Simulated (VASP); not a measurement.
# Te2Mo (P6_3/mmc) in VASP: notebook

Te2Mo is run at these levels: PBEsol, r2SCAN+D3(BJ); tasks: single point.

All numbers are computed with VASP 6.6.1; they aren't measurements. Logs are shortened: lines on timing, memory, paths and dates and some standing lists are left out, and cuts for length are marked.

**The experiment to reproduce.**

From “Broadband infrared study of pressure-tunable Fano resonance and metallization transition in 2H-MoTe2”, 2022, pmc:9569381, for a bulk crystal of Te2Mo at 300 K: band gap 0.88 ± 0.05 eV (indirect).

The runs below are set against these values where they give the same quantity.

### Step 1. The cell of the first run

Symmetry: P6_3/mmc, No. 194, hexagonal system. Conventional cell: a = 3.564 Å, b = 3.564 Å, c = 14.157 Å, α = 90.00°, β = 90.00°, γ = 120.00°. Te (site symmetry 3m) has 3 Mo at 2.75 Å and 7 Te at 3.56 to 3.65 Å within 3.7 Å. Within 3.6 Å of Mo (site symmetry -6m2) lie 6 Te at 2.75 Å and 6 Mo at 3.56 Å.

### Step 2. Single point, PBEsol (25.96 Å³/atom)

Contents of INCAR:

```
SYSTEM = Te2Mo
PREC = Accurate
ENCUT = 520
EDIFF = 1E-6
ISMEAR = -1
SIGMA = 0.05
LREAL = .False.
LASPH = .True.
NELM = 100
ALGO = Normal
ISIF = 2
LWAVE = .False.
LCHARG = .False.
GGA = PS
NBANDS = 35
```

Contents of KPOINTS:

```
regular mesh
0
Gamma
  9 9 2
  0 0 0
```

Contents of POSCAR:

```
Te2Mo
1.0
    3.5644974145      0.0000000000      0.0000000000
   -1.7822487073      3.0869453127      0.0000000000
    0.0000000000      0.0000000000     14.1574842452
Te Mo
4 2
Direct
    0.6666666667      0.3333333333      0.3790000000
    0.3333333333      0.6666666667      0.8790000000
    0.6666666667      0.3333333333      0.1210000000
    0.3333333333      0.6666666667      0.6210000000
    0.6666666667      0.3333333333      0.7500000000
    0.3333333333      0.6666666667      0.2500000000
```

Potentials or basis: VASP PAW PBE potentials, release 64 (Te, Mo_sv).

Launch:

```bash
$ cat potpaw_PBE.64/Te/POTCAR potpaw_PBE.64/Mo_sv/POTCAR > POTCAR
$ mpirun -np 1 vasp_std > vasp.out
```

OUTCAR:

```text
SYSTEM = Te2Mo
   PREC = Accurate
   ENCUT = 520
   EDIFF = 1E-6
   ISMEAR = -1
   LREAL = .False.
   LASPH = .True.
   NELM = 100
   ISIF = 2
   GGA = PS

 ion  position               nearest neighbor table
   1  0.667  0.333  0.379-   6 2.75   6 2.75   6 2.75   3 3.65
   2  0.333  0.667  0.879-   5 2.75   5 2.75   5 2.75   4 3.65
   3  0.667  0.333  0.121-   6 2.75   6 2.75   6 2.75   1 3.65
   4  0.333  0.667  0.621-   5 2.75   5 2.75   5 2.75   2 3.65
   5  0.667  0.333  0.750-   2 2.75   4 2.75   2 2.75   4 2.75   2 2.75   4 2.75
   6  0.333  0.667  0.250-   1 2.75   3 2.75   1 2.75   3 2.75   1 2.75   3 2.75

  LATTYP: Found a hexagonal cell.
 ALAT       =     3.5644974145
 C/A-ratio  =     3.9718037633

  Lattice vectors:

 A1 = (   3.5644974145,   0.0000000000,   0.0000000000)
 A2 = (  -1.7822487073,   3.0869453127,   0.0000000000)
 A3 = (   0.0000000000,   0.0000000000,  14.1574842452)

Analysis of symmetry for initial positions (statically):
=====================================================================
 Subroutine PRICEL returns:
 Original cell was already a primitive cell.

 Routine SETGRP: Setting up the symmetry group for a
 hexagonal supercell.

 Subroutine GETGRP returns: Found 24 space group operations
 (whereof 12 operations were pure point group operations)
 out of a pool of 24 trial point group operations.

The static configuration has the point symmetry D_3d.
 The point group associated with its full space group is D_6h.

Analysis of symmetry for dynamics (positions and initial velocities):
=====================================================================
 Subroutine PRICEL returns:
 Original cell was already a primitive cell.

 Routine SETGRP: Setting up the symmetry group for a
 hexagonal supercell.

 Subroutine GETGRP returns: Found 24 space group operations
 (whereof 12 operations were pure point group operations)
 out of a pool of 24 trial point group operations.

The dynamic configuration has the point symmetry D_3d.
 The point group associated with its full space group is D_6h.

 Subroutine INISYM returns: Found 24 space group operations
 (whereof 12 operations are pure point group operations),
 and found     1 'primitive' translations

----------------------------------------------------------------------------------------

                                     Primitive cell

  volume of cell :     155.7806

  direct lattice vectors                    reciprocal lattice vectors
     3.564497414  0.000000000  0.000000000     0.280544459  0.161972419  0.000000000
    -1.782248707  3.086945313  0.000000000     0.000000000  0.323944838  0.000000000
     0.000000000  0.000000000 14.157484245     0.000000000  0.000000000  0.070634018

  length of vectors
     3.564497414  3.564497415 14.157484245     0.323944838  0.323944838  0.070634018

  position of ions in fractional coordinates (direct lattice)
     0.666666667  0.333333333  0.379000000
     0.333333333  0.666666667  0.879000000
     0.666666667  0.333333333  0.121000000
     0.333333333  0.666666667  0.621000000
     0.666666667  0.333333333  0.750000000
     0.333333333  0.666666667  0.250000000

  ion indices of the primitive-cell ions
   primitive index   ion index
                 1           1
                 2           2
                 3           3
                 4           4
                 5           5
                 6           6

----------------------------------------------------------------------------------------

 KPOINTS: regular mesh

Automatic generation of k-mesh.
 Grid dimensions read from file:
 generate k-points for:    9    9    2

 Generating k-lattice:

  Cartesian coordinates                     Fractional coordinates (reciprocal lattice)
     0.031171607  0.017996935  0.000000000     0.111111111 -0.000000000  0.000000000
     0.000000000  0.035993871  0.000000000     0.000000000  0.111111111  0.000000000
     0.000000000  0.000000000  0.035317009     0.000000000  0.000000000  0.500000000

  Length of vectors
     0.035993871  0.035993871  0.035317009

  Shift w.r.t. Gamma in fractional coordinates (k-lattice)
     0.000000000  0.000000000  0.000000000

 Subroutine IBZKPT returns following result:
 ===========================================

 Found     24 irreducible k-points:

 Following reciprocal coordinates:
            Coordinates               Weight
  0.000000  0.000000  0.000000      1.000000
  0.111111  0.000000  0.000000      6.000000
  0.222222 -0.000000  0.000000      6.000000
  0.333333  0.000000  0.000000      6.000000
  0.444444 -0.000000  0.000000      6.000000
  0.111111  0.111111  0.000000      6.000000
[... 16 lines left out ...]
  0.333333  0.222222  0.500000     12.000000
  0.333333  0.333333  0.500000      2.000000
   k-points           NKPTS =     24   k-points in BZ     NKDIM =     24   number of bands    NBANDS=     35
   number of dos      NEDOS =    301   number of ions     NIONS =      6
   total plane-waves  NPLWV =  84672
   dimension x,y,z NGX =    28 NGY =   28 NGZ =  108
   dimension x,y,z NGXF=    56 NGYF=   56 NGZF=  216
   ions per type =               4   2
   NGX,Y,Z   is equivalent  to a cutoff of  13.06, 13.06, 12.68 a.u.
   NGXF,Y,Z  is equivalent  to a cutoff of  26.12, 26.12, 25.36 a.u.
 SYSTEM =  Te2Mo
   PREC   = accura    normal or accurate (medium, high low for compatibility)
   ISTART =      0    job   : 0-new  1-cont  2-samecut
   ICHARG =      2    charge: 1-file 2-atom 10-const
   ISPIN  =      1    spin polarized calculation?
   LNONCOLLINEAR =      F non collinear calculations
   LSORBIT =      F    spin-orbit coupling
   LASPH  =      T    aspherical Exc in radial PAW
   ENCUT  =  520.0 eV  38.22 Ry    6.18 a.u.   6.63  6.63 26.32*2*pi/ulx,y,z
   NELM   =    100;   NELMIN=  2; NELMDL= -5     # of ELM steps
   EDIFF  = 0.1E-05   stopping-criterion for ELM
   LREAL  =      F    real-space projection
   EDIFFG = 0.1E-04   stopping-criterion for IOM
   NSW    =      0    number of steps for IOM
   IBRION =     -1    ionic relax: 0-MD 1-quasi-New 2-CG
   NFREE  =      0    steps in history (QN), initial steepest desc. (CG)
   ISIF   =      2    stress and relaxation
   ISYM   =      2    0-nonsym 1-usesym 2-fastsym
   POTIM  = 0.5000    time-step for ionic-motion
   TEBEG  =    0.0;   TEEND  =   0.0 temperature during run
   PSTRESS=    0.0 pullay stress
   NELECT =      52.0000    total number of electrons
   NUPDOWN=      -1.0000    fix difference up-down
   EMIN   =  10.00;   EMAX   =-10.00  energy-range for DOS
   EFERMI =   0.00;   METHOD = LEGACY
   ISMEAR =    -1;   SIGMA  =   0.05  broadening in eV -4-tet -1-fermi 0-gaus
   EFERMI_NEDOS =   21; number of points for ismear=-14 and -15
   IALGO  =     38    algorithm
   IMIX   =      4    mixing-type and parameters
     AMIX     =   0.40;   BMIX     =  1.00
     AMIX_MAG =   1.60;   BMIX_MAG =  1.00
  volume/ion in A,a.u.               =      25.96       175.21
  Fermi-wavevector in a.u.,A,eV,Ry     =   1.135633  2.146036 17.546934  1.289663
  Thomas-Fermi vector in A             =   2.272338
   LORBIT       =      0    0 simple, 1 ext, 2 COOP (PROOUT), +10 PAW based schemes
   GGA     = PS    functional components
   LHFCALC =     F    Hartree Fock is set to
   AEXX    =    0.0000 exact exchange contribution
   IVDW    =     0    specifies the selected vdW correction
   LEPSILON=     F    determine dielectric tensor
   LRPA    =     F    only Hartree local field effects (RPA)
 non-spin polarized calculation
  energy-cutoff  :      520.00
  volume of cell :      155.78
 maximum number of plane-waves:      4241
 NGX is ok and might be reduce to    28

 number of electron      52.0000001 magnetization

 Free energy of the ion-electron system (eV)
  ---------------------------------------------------
  ext. energy  EPLUGINS =         0.00000000
  ---------------------------------------------------
  free energy    TOTEN  =       -39.28297163 eV

  energy without entropy =      -39.28294088  energy(sigma->0) =      -39.28295626

 E-fermi :   7.8596     XC(G=0): -10.3980

 val. band max:        7.4970413005   @ k =   0.0000   0.0000   0.0000
 cond. band min:       8.2696613257   @ k =   0.2222   0.2222   0.0000
 fundamental gap:      0.7726200252
 Fermi energy:         7.8595940574

 k-point     1 :       0.0000    0.0000    0.0000
  band No.  band energies     occupation
      1     -53.2668      2.00000
      2     -53.2668      2.00000
      3     -27.4314      2.00000
      4     -27.4314      2.00000
      5     -27.3257      2.00000
      6     -27.3257      2.00000
[... 27 lines left out ...]
     34      10.6983      0.00000
     35      12.8385      0.00000

 k-point     2 :       0.1111    0.0000    0.0000
  band No.  band energies     occupation
      1     -53.2659      2.00000
      2     -53.2659      2.00000
      3     -27.4286      2.00000
      4     -27.4286      2.00000
      5     -27.3388      2.00000
      6     -27.3388      2.00000
[... 27 lines left out ...]
     34      10.5725      0.00000
     35      13.4708      0.00000

 k-point     3 :       0.2222   -0.0000    0.0000
  band No.  band energies     occupation
      1     -53.2635      2.00000
      2     -53.2635      2.00000
      3     -27.4215      2.00000
      4     -27.4215      2.00000
      5     -27.3718      2.00000
      6     -27.3718      2.00000
[... 27 lines left out ...]
     34      10.8770      0.00000
     35      13.5803      0.00000
[... 723 lines left out ...]
 k-point    23 :       0.3333    0.2222    0.5000
  band No.  band energies     occupation
      1     -53.2583      2.00000
      2     -53.2583      2.00000
      3     -27.4202      2.00000
      4     -27.4202      2.00000
      5     -27.4058      2.00000
      6     -27.4058      2.00000
[... 27 lines left out ...]
     34      10.9078      0.00000
     35      12.3641      0.00000

 k-point    24 :       0.3333    0.3333    0.5000
  band No.  band energies     occupation
      1     -53.2578      2.00000
      2     -53.2578      2.00000
      3     -27.4098      2.00000
      4     -27.4098      2.00000
      5     -27.4044      2.00000
      6     -27.4044      2.00000
[... 27 lines left out ...]
     34      10.9446      0.00000
     35      12.3577      0.00000

------------------------ aborting loop because EDIFF is reached ----------------------------------------

  FORCE on cell =-STRESS in cart. coord.  units (eV):
  Direction    XX          YY          ZZ          XY          YZ          ZX
  --------------------------------------------------------------------------------------
  -------------------------------------------------------------------------------------
  Total       -4.3970087     -4.3970087     -4.5977229      0.0000000      0.0000000     -0.0000000
  in kB      -45.2225011    -45.2225011    -47.2868133      0.0000000      0.0000000     -0.0000000
  external PRESSURE =     -45.9106052 kB  Pullay stress =       0.0000000 kB

 VOLUME and BASIS-vectors are now :
 -----------------------------------------------------------------------------
  energy-cutoff  :      520.00
  volume of cell :      155.78
      direct lattice vectors                 reciprocal lattice vectors
     3.564497414  0.000000000  0.000000000     0.280544459  0.161972419  0.000000000
    -1.782248707  3.086945313  0.000000000     0.000000000  0.323944838  0.000000000
     0.000000000  0.000000000 14.157484245     0.000000000  0.000000000  0.070634018

 POSITION                                       TOTAL-FORCE (eV/Angst)
 -----------------------------------------------------------------------------------
      1.78225      1.02898      5.36569         0.000000     -0.000000     -0.569245
     -0.00000      2.05796     12.44443        -0.000000     -0.000000     -0.569245
      1.78225      1.02898      1.71306         0.000000     -0.000000      0.569245
     -0.00000      2.05796      8.79180        -0.000000     -0.000000      0.569245
      1.78225      1.02898     10.61811         0.000000     -0.000000      0.000000
     -0.00000      2.05796      3.53937        -0.000000      0.000000      0.000000
 -----------------------------------------------------------------------------------
    total drift:                                0.000000     -0.000000      0.000000

  FREE ENERGIE OF THE ION-ELECTRON SYSTEM (eV)
  ---------------------------------------------------
  free  energy   TOTEN  =       -39.2829716338 eV

  energy  without entropy=      -39.2829408846  energy(sigma->0) =      -39.28295626
```

Run time: 74 s. Hardware: 1 thread of Intel Xeon 6975P-C (Granite Rapids), shared host; peak memory 0.33 GiB.

What came out:

```
Free energy            : -39.2830 eV
Pressure               : -4.6 GPa
Largest force          : 0.569 eV/Å
Band gap on the k mesh : 0.77 eV (least direct gap 0.98 eV)
```

Forces on the atoms (eV/Å):
```
Te   0.000  0.000 -0.569
Te   0.000  0.000 -0.569
Te   0.000  0.000  0.569
Te   0.000  0.000  0.569
Mo   0.000  0.000  0.000
Mo   0.000  0.000  0.000
```

Caveat: the cell stands under tension; the PAW data sets were made with another functional, which shifts forces and pressure a little; spin-orbit coupling is left out, which moves the levels of the heavy elements; this functional lacks dispersion, which binds layers or chains, so the pressure and a relaxed spacing across them are unreliable.

### Step 3. Single point, PBEsol (26.46 Å³/atom)

This run uses another cell than the first one, of 26.46 Å³/atom.

Contents of INCAR:

```
PREC = Accurate ; ENCUT = 520
EDIFF = 1E-7 ; ISMEAR = -1
SIGMA = 0.05 ; LREAL = False
LASPH = True ; NELM = 100
ALGO = Normal ; ISIF = 2
LWAVE = False ; LCHARG = False
GGA = PS ; NBANDS = 35
```

Contents of KPOINTS:

```
regular mesh
0
Gamma
  9 9 2
```

Changes to POSCAR since step 2:

```diff
@@ -2,5 +2,5 @@
 1.0
-    3.5644974145      0.0000000000      0.0000000000
-   -1.7822487073      3.0869453127      0.0000000000
-    0.0000000000      0.0000000000     14.1574842452
+    3.5872018318      0.0000000000      0.0000000000
+   -1.7936009159      3.1066079149      0.0000000000
+    0.0000000000      0.0000000000     14.2476617354
 Te Mo
```

Potentials or basis: VASP PAW PBE potentials, release 64 (Te, Mo_sv).

Launch:

```bash
$ cat potpaw_PBE.64/Te/POTCAR potpaw_PBE.64/Mo_sv/POTCAR > POTCAR
$ mpirun -np 1 vasp_std > vasp.out
```

Run time: 75 s. Hardware: 1 thread of Intel Xeon 6975P-C (Granite Rapids), shared host; peak memory 0.34 GiB.

The run converged. Its results:

| Quantity | Value |
| --- | --- |
| Free energy | -39.1835 eV |
| Pressure | -6.1 GPa |
| Largest force | 0.796 eV/Å |
| Band gap on the k mesh | 0.78 eV (least direct gap 0.96 eV) |

Forces on the atoms (eV/Å):
```
Te   0.000  0.000 -0.796
Te   0.000  0.000 -0.796
Te   0.000  0.000  0.796
Te   0.000  0.000  0.796
Mo   0.000  0.000  0.000
Mo   0.000  0.000  0.000
```

Stress tensor (GPa, compression positive):
```
-5.89  0.00  0.00
 0.00 -5.89  0.00
 0.00  0.00 -6.50
```

Levels at points of the mesh, in eV from the valence-band top:
```
           k point  band 22  band 23  band 24  band 25  band 26  band 27  band 28  band 29  band 30  band 31
(0.00, 0.00, 0.00)    -0.94    -0.94    -0.90    -0.34     0.00     2.71     2.71     2.83     2.83     2.89
(0.00, 0.00, 0.50)    -0.95    -0.95    -0.95    -0.08    -0.08     2.74     2.74     2.74     2.74     3.03
```

Caveat: the cell stands under tension; the PAW data sets were made with another functional, which shifts forces and pressure a little; spin-orbit coupling is left out, which moves the levels of the heavy elements; this functional lacks dispersion, which binds layers or chains, so the pressure and a relaxed spacing across them are unreliable.

[end of part 1 of 2]
